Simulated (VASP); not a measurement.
# MgS (Fm-3m) in VASP: further runs

MgS is run at these levels: LDA, PBE, revPBE; tasks: single point.

Everything below comes from runs of VASP 6.6.1. Logs are shortened: lines on timing, memory, paths and dates and some standing lists are left out, and cuts for length are marked.

**1. The cell of the first run**

It takes space group Fm-3m (No. 225, cubic). The conventional cell has a = 5.042 Å, b = 5.042 Å, c = 5.042 Å, α = 90.00°, β = 90.00°, γ = 90.00°. Within 3.3 Å of Mg (site symmetry m-3m) lie 6 S at 2.52 Å. Within 3.3 Å of S (site symmetry m-3m) lie 6 Mg at 2.52 Å.

**2. Single point, LDA**

File INCAR:

```
ALGO     = Normal         # electronic algorithm
EDIFF    = 1E-6           # SCF threshold, eV
ENCUT    = 600            # plane-wave cutoff, eV
GGA_COMPAT= False        
ISIF     = 2              # what is computed and relaxed
ISMEAR   = 1              # smearing method
LASPH    = True           # aspherical terms in the spheres
LCHARG   = False          # write CHGCAR
LREAL    = False          # projectors in reciprocal space
LWAVE    = False          # write WAVECAR
NBANDS   = 11             # bands
NELM     = 120            # most SCF steps
PREC     = Accurate       # precision mode
SIGMA    = 0.02           # smearing width, eV
```

File KPOINTS:

```
k-points
0
Gamma
  8 8 8
```

File POSCAR:

```
MgS
1.0
    0.0000000000      2.5207907180      2.5207907180
    2.5207907180      0.0000000000      2.5207907180
    2.5207907180      2.5207907180      0.0000000000
Mg S
1 1
Direct
    0.0000000000      0.0000000000      0.0000000000
    0.5000000000      0.5000000000      0.5000000000
```

Potentials or basis: VASP PAW LDA potentials, release 64 (Mg, S).

Launch:

```bash
cat potpaw_LDA.64/Mg/POTCAR potpaw_LDA.64/S/POTCAR > POTCAR
mpirun -np 1 vasp_std > vasp.out
```

OUTCAR:

```text
EDIFF = 1E-6
   ENCUT = 600
   ISIF = 2
   ISMEAR = 1
   LASPH = True
   LREAL = False
   NELM = 120
   PREC = Accurate

 ion  position               nearest neighbor table
   1  0.000  0.000  0.000-   2 2.52   2 2.52   2 2.52   2 2.52   2 2.52   2 2.52
   2  0.500  0.500  0.500-   1 2.52   1 2.52   1 2.52   1 2.52   1 2.52   1 2.52

  LATTYP: Found a face centered cubic cell.
 ALAT       =     5.0415814360

  Lattice vectors:

 A1 = (   0.0000000000,   2.5207907180,   2.5207907180)
 A2 = (   2.5207907180,   0.0000000000,   2.5207907180)
 A3 = (   2.5207907180,   2.5207907180,   0.0000000000)

Analysis of symmetry for initial positions (statically):
=====================================================================
 Subroutine PRICEL returns:
 Original cell was already a primitive cell.

 Routine SETGRP: Setting up the symmetry group for a
 face centered cubic supercell.

 Subroutine GETGRP returns: Found 48 space group operations
 (whereof 48 operations were pure point group operations)
 out of a pool of 48 trial point group operations.

The static configuration has the point symmetry O_h .

Analysis of symmetry for dynamics (positions and initial velocities):
=====================================================================
 Subroutine PRICEL returns:
 Original cell was already a primitive cell.

 Routine SETGRP: Setting up the symmetry group for a
 face centered cubic supercell.

 Subroutine GETGRP returns: Found 48 space group operations
 (whereof 48 operations were pure point group operations)
 out of a pool of 48 trial point group operations.

The dynamic configuration has the point symmetry O_h .

 Subroutine INISYM returns: Found 48 space group operations
 (whereof 48 operations are pure point group operations),
 and found     1 'primitive' translations

----------------------------------------------------------------------------------------

                                     Primitive cell

  volume of cell :      32.0362

  direct lattice vectors                    reciprocal lattice vectors
     0.000000000  2.520790718  2.520790718    -0.198350461  0.198350461  0.198350461
     2.520790718  0.000000000  2.520790718     0.198350461 -0.198350461  0.198350461
     2.520790718  2.520790718  0.000000000     0.198350461  0.198350461 -0.198350461

[... 88 lines left out ...]
   NFREE  =      0    steps in history (QN), initial steepest desc. (CG)
   ISIF   =      2    stress and relaxation
   ISYM   =      2    0-nonsym 1-usesym 2-fastsym
   POTIM  = 0.5000    time-step for ionic-motion
   TEBEG  =    0.0;   TEEND  =   0.0 temperature during run
   PSTRESS=    0.0 pullay stress
   NELECT =       8.0000    total number of electrons
   NUPDOWN=      -1.0000    fix difference up-down
   EMIN   =  10.00;   EMAX   =-10.00  energy-range for DOS
   EFERMI =   0.00;   METHOD = LEGACY
   ISMEAR =     1;   SIGMA  =   0.02  broadening in eV -4-tet -1-fermi 0-gaus
   EFERMI_NEDOS =   21; number of points for ismear=-14 and -15
   IALGO  =     38    algorithm
   IMIX   =      4    mixing-type and parameters
     AMIX     =   0.40;   BMIX     =  1.00
     AMIX_MAG =   1.60;   BMIX_MAG =  1.00
  volume/ion in A,a.u.               =      16.02       108.10
  Fermi-wavevector in a.u.,A,eV,Ry     =   1.030919  1.948155 14.460201  1.062795
  Thomas-Fermi vector in A             =   2.165042
   LORBIT       =      0    0 simple, 1 ext, 2 COOP (PROOUT), +10 PAW based schemes
   GGA     = CA    functional components
   LHFCALC =     F    Hartree Fock is set to
   AEXX    =    0.0000 exact exchange contribution
   IVDW    =     0    specifies the selected vdW correction
   LEPSILON=     F    determine dielectric tensor
   LRPA    =     F    only Hartree local field effects (RPA)
 non-spin polarized calculation
 Methfessel and Paxton  Order N= 1 SIGMA  =   0.02
  energy-cutoff  :      600.00
  volume of cell :       32.04
 maximum number of plane-waves:      1090
   NGX = 15   NGY = 15   NGZ = 15

 number of electron       8.0000001 magnetization

 Free energy of the ion-electron system (eV)
  ---------------------------------------------------
  ext. energy  EPLUGINS =         0.00000000
  ---------------------------------------------------
  free energy    TOTEN  =        -9.57411813 eV

  energy without entropy =       -9.57412492  energy(sigma->0) =       -9.57412039

 E-fermi :   4.4959     XC(G=0): -10.3831

 val. band max:        4.4790150748   @ k =   0.0000   0.0000   0.0000
 cond. band min:       7.2346621079   @ k =   0.5000   0.5000   0.0000
 fundamental gap:      2.7556470331
 Fermi energy:         4.4958525675

 k-point     1 :       0.0000    0.0000    0.0000
  band No.  band energies     occupation
      1      -8.7406      2.00000
      2       4.4790      2.00000
      3       4.4790      2.00000
      4       4.4790      2.00000
      5       8.7613      0.00000
      6      12.2359      0.00000
      7      12.2359      0.00000
      8      12.2359      0.00000
      9      14.8337      0.00000
     10      14.8337      0.00000
     11      17.0448      0.00000
[... 309 lines left out ...]
 k-point    24 :      -0.3750    0.2500    0.1250
  band No.  band energies     occupation
      1      -6.9051      2.00000
      2      -0.3871      2.00000
      3       2.0056      2.00000
      4       3.1251      2.00000
      5      10.0830      0.00000
      6      10.6236      0.00000
      7      13.0407      0.00000
      8      14.2215      0.00000
      9      16.9982      0.00000
     10      18.3615      0.00000
     11      20.4171      0.00000

 [... further k-points ...]

------------------------ aborting loop because EDIFF is reached ----------------------------------------

  FORCE on cell =-STRESS in cart. coord.  units (eV):
  Direction    XX          YY          ZZ          XY          YZ          ZX
  --------------------------------------------------------------------------------------
  -------------------------------------------------------------------------------------
  Total        0.8385120      0.8385120      0.8385120     -0.0000000     -0.0000000      0.0000000
  in kB       41.9352740     41.9352740     41.9352740     -0.0000000     -0.0000000      0.0000000
  external PRESSURE =      41.9352740 kB  Pullay stress =       0.0000000 kB

 VOLUME and BASIS-vectors are now :
 -----------------------------------------------------------------------------
  energy-cutoff  :      600.00
  volume of cell :       32.04
      direct lattice vectors                 reciprocal lattice vectors
     0.000000000  2.520790718  2.520790718    -0.198350461  0.198350461  0.198350461
     2.520790718  0.000000000  2.520790718     0.198350461 -0.198350461  0.198350461
     2.520790718  2.520790718  0.000000000     0.198350461  0.198350461 -0.198350461

 POSITION                                       TOTAL-FORCE (eV/Angst)
 -----------------------------------------------------------------------------------
      0.00000      0.00000      0.00000         0.000000      0.000000     -0.000000
      2.52079      2.52079      2.52079        -0.000000     -0.000000      0.000000
 -----------------------------------------------------------------------------------
    total drift:                                0.000000      0.000000      0.000000

  FREE ENERGIE OF THE ION-ELECTRON SYSTEM (eV)
  ---------------------------------------------------
  free  energy   TOTEN  =        -9.5741181285 eV

  energy  without entropy=       -9.5741249230  energy(sigma->0) =       -9.57412039
```

stdout:

```text
POSCAR found type information on POSCAR MgS
 POSCAR found :  2 types and       2 ions
 scaLAPACK will be used
 LDA part: xc-table for (Slater(with rela. corr.)+CA(PZ))
 , standard interpolation
 POSCAR, INCAR and KPOINTS ok, starting setup
 FFT: planning ... GRIDC
 FFT: planning ... GRID_SOFT
 FFT: planning ... GRID
 WAVECAR not read
 entering main loop
```

It took 23 s on 1 thread of AMD EPYC, shared host; peak memory 0.11 GiB.

Results:

```yaml
Free_energy: -9.5741 eV
Pressure: 4.2 GPa
Band_gap_on_the_k_mesh: 2.76 eV (least direct gap 4.28 eV)
```

Caveat: the cell stands under pressure. A hybrid or GW would open this gap; LDA tends to underestimate it.

**3. Single point, PBE (strained)**

File INCAR:

```
ALGO = Normal
EDIFF = 1E-6
ENCUT = 600
GGA = PE
GGA_COMPAT = F
ISIF = 2
ISMEAR = 0
LASPH = T
LCHARG = T
LELF = T
LREAL = F
LVHAR = T
LWAVE = F
NBANDS = 11
NELM = 120
PREC = Accurate
SIGMA = 0.02
```

KPOINTS is that of step 2.

File POSCAR:

```
MgS
1.0
    0.0000000000      2.5698838535      2.5698838535
    2.5698838535      0.0000000000      2.5698838535
    2.5698838535      2.5698838535      0.0000000000
Mg S
1 1
Direct
    0.0000000000      0.0000000000      0.0000000000
    0.5000000000      0.5000000000      0.5000000000
```

Potentials or basis: VASP PAW PBE potentials, release 64 (Mg, S).

Launch:

```bash
cat potpaw_PBE.64/Mg/POTCAR potpaw_PBE.64/S/POTCAR > POTCAR
mpirun -np 1 vasp_std > vasp.out
```

Run time: 33 s. Hardware: 1 thread of AMD EPYC, shared host; peak memory 0.14 GiB.

It converged, with:

```yaml
Free_energy: -8.4831 eV
Pressure: 4.0 GPa
Band_gap_on_the_k_mesh: 2.85 eV (least direct gap 4.01 eV)
```

Levels at points of the mesh, in eV from the valence-band top:
```csv
k point,band 2,band 3,band 4,band 5,band 6,band 7
"(0.00, 0.00, 0.00)",0.00,0.00,0.00,4.01,7.93,7.93
"(0.50, 0.00, 0.00)",-5.03,-0.63,-0.63,4.60,6.95,6.95
"(0.50, 0.50, 0.00)",-4.39,-1.77,-1.77,2.85,4.28,12.37
```

Caveat: the cell differs from its parent crystal (strained); the cell stands under pressure. A k mesh can miss the band edges.

**4. Single point, revPBE**

This run uses another cell than the first one, of 16.97 Å³/atom.

File INCAR:

```
SYSTEM = MgS
PREC     = Accurate       ! precision mode
ENCUT    = 600            ! plane-wave cutoff, eV
EDIFF    = 1E-6           ! SCF threshold, eV
ISMEAR   = 1              ! smearing method
SIGMA    = 0.02           ! smearing width, eV
LREAL    = .False.        ! projectors in reciprocal space
LASPH    = .True.         ! aspherical terms in the spheres
NELM     = 120            ! most SCF steps
ALGO     = Normal         ! electronic algorithm
ISIF     = 2              ! what is computed and relaxed
LWAVE    = .False.        ! write WAVECAR
LCHARG   = .False.        ! write CHGCAR
GGA      = RE             ! functional
NBANDS   = 11             ! bands
GGA_COMPAT= .False.
```

File KPOINTS:

```
Automatic mesh
0
Gamma
  8 8 8
  0 0 0
```

POSCAR is that of step 3.

Launch:

```bash
cat potpaw_PBE.64/Mg/POTCAR potpaw_PBE.64/S/POTCAR > POTCAR
mpirun -np 1 vasp_std > vasp.out
```

Run time: 28 s. Hardware: 1 thread of AMD EPYC, shared host; peak memory 0.14 GiB.

It converged, with:

| Item | Value |
| --- | --- |
| Free energy | -7.9927 eV |
| Pressure | 5.8 GPa |
| Band gap on the k mesh | 2.97 eV (least direct gap 4.13 eV) |

Levels at points of the mesh, in eV from the valence-band top:
```tsv
k point	band 2	band 3	band 4	band 5	band 6	band 7
(0.00, 0.00, 0.00)	0.00	0.00	0.00	4.13	7.96	7.96
(0.50, 0.00, 0.00)	-4.99	-0.63	-0.63	4.67	7.01	7.01
(0.50, 0.50, 0.00)	-4.37	-1.76	-1.76	2.97	4.32	12.46
```

Caveat: the cell stands under pressure; the PAW data sets were made with another functional, which shifts forces and pressure a little. A k mesh can miss the band edges.

**5. Single point, PBE (strained)**

File INCAR:

```
SYSTEM = MgS
PREC = Accurate ; ENCUT = 600
EDIFF = 1E-6 ; ISMEAR = 0
SIGMA = 0.02 ; LREAL = .FALSE.
LASPH = .TRUE. ; NELM = 120
ALGO = Normal ; ISIF = 2
LWAVE = .FALSE. ; LCHARG = .TRUE.
GGA = PE ; LELF = .TRUE.
LVHAR = .TRUE. ; NBANDS = 11
GGA_COMPAT = .FALSE.
```

File KPOINTS:

```
regular mesh
0
G
  8 8 8
  0 0 0
```

File POSCAR:

```
MgS
1.0
    0.0000000000      2.5924141425      2.5924141425
    2.5924141425      0.0000000000      2.5924141425
    2.5924141425      2.5924141425      0.0000000000
Mg S
1 1
Direct
    0.0000000000      0.0000000000      0.0000000000
    0.5000000000      0.5000000000      0.5000000000
```

Launch:

```bash
cat potpaw_PBE.64/Mg/POTCAR potpaw_PBE.64/S/POTCAR > POTCAR
mpirun -np 1 vasp_std > vasp.out
```

It took 30 s on 1 thread of AMD EPYC, shared host; peak memory 0.14 GiB.

The run converged. Its results:

- Free energy: -8.4992 eV
- Pressure: 1.7 GPa
- Band gap on the k mesh: 2.80 eV (least direct gap 3.80 eV)

Levels at points of the mesh, in eV from the valence-band top:
| k point | band 2 | band 3 | band 4 | band 5 | band 6 | band 7 |
| --- | --- | --- | --- | --- | --- | --- |
| (0.00, 0.00, 0.00) | 0.00 | 0.00 | 0.00 | 3.80 | 7.95 | 7.95 |
| (0.50, 0.00, 0.00) | -4.89 | -0.60 | -0.60 | 4.56 | 6.92 | 6.92 |
| (0.50, 0.50, 0.00) | -4.25 | -1.71 | -1.71 | 2.80 | 4.36 | 12.11 |

Caveat: the cell differs from its parent crystal (strained). A k mesh can miss the band edges.

**6. Single point, LDA (strained)**

File INCAR:

```
PREC     = Accurate       # precision mode
ENCUT    = 600            # plane-wave cutoff, eV
EDIFF    = 1E-6           # SCF threshold, eV
ISMEAR   = 0              # smearing method
SIGMA    = 0.02           # smearing width, eV
LREAL    = F              # projectors in reciprocal space
LASPH    = T              # aspherical terms in the spheres
NELM     = 120            # most SCF steps
ALGO     = Normal         # electronic algorithm
ISIF     = 2              # what is computed and relaxed
LWAVE    = F              # write WAVECAR
LCHARG   = T              # write CHGCAR
LELF     = T              # ELF
LVHAR    = T            
NBANDS   = 11             # bands
GGA_COMPAT= F
```

File KPOINTS:

```
Automatic mesh
0
Gamma
  8 8 8
```

File POSCAR:

```
MgS
1.0
    0.0000000000      2.7258787875      2.7258787875
    2.7258787875      0.0000000000      2.7258787875
    2.7258787875      2.7258787875      0.0000000000
Mg S
1 1
Direct
    0.0000000000      0.0000000000      0.0000000000
    0.5000000000      0.5000000000      0.5000000000
```

Potentials or basis: VASP PAW LDA potentials, release 64 (Mg, S).

Launch:

```bash
cat potpaw_LDA.64/Mg/POTCAR potpaw_LDA.64/S/POTCAR > POTCAR
mpirun -np 1 vasp_std > vasp.out
```

Wall time 28 s (1 thread of AMD EPYC, shared host); peak memory 0.12 GiB.

It converged, with:

```
Free energy            : -9.3133 eV
Pressure               : -10.9 GPa
Band gap on the k mesh : 2.25 eV (least direct gap 2.50 eV)
```

Levels at points of the mesh, in eV from the valence-band top:
| k point | band 2 | band 3 | band 4 | band 5 | band 6 | band 7 |
| --- | --- | --- | --- | --- | --- | --- |
| (0.00, 0.00, 0.00) | 0.00 | 0.00 | 0.00 | 2.50 | 7.88 | 7.88 |
| (0.50, 0.00, 0.00) | -4.22 | -0.45 | -0.45 | 4.16 | 6.55 | 6.55 |
| (0.50, 0.50, 0.00) | -3.57 | -1.42 | -1.42 | 2.25 | 4.62 | 10.49 |

Caveat: the cell differs from its parent crystal (strained); the cell stands under tension.

**7. The runs side by side**

```tsv
level	potentials or basis	cell	smearing	gap on the mesh (eV)	pressure (GPa)
LDA	VASP PAW LDA potentials, release 64 (Mg, S)	a = 3.565 Å, angles 60.0°, 2 atoms	methfessel-paxton 0.02 eV	2.76	4.2
PBE	VASP PAW PBE potentials, release 64 (Mg, S)	a = 3.634 Å, angles 60.0°, 2 atoms	gaussian 0.02 eV	2.85	4.0
revPBE	VASP PAW PBE potentials, release 64 (Mg, S)	a = 3.634 Å, angles 60.0°, 2 atoms	methfessel-paxton 0.02 eV	2.97	5.8
PBE	VASP PAW PBE potentials, release 64 (Mg, S)	a = 3.666 Å, angles 60.0°, 2 atoms	gaussian 0.02 eV	2.80	1.7
LDA	VASP PAW LDA potentials, release 64 (Mg, S)	a = 3.855 Å, angles 60.0°, 2 atoms	gaussian 0.02 eV	2.25	-10.9
```

Alike in all rows: task single point; no spin polarisation; k mesh 8 × 8 × 8; cutoff (eV) 600.

Caveats: the cell stands under pressure (at least some runs); the PAW data sets were made with another functional, which shifts forces and pressure a little (at least some runs); the cell stands under tension (at least some runs).

Total energies depend on the potentials used, so only differences within one code and one set of settings carry meaning.
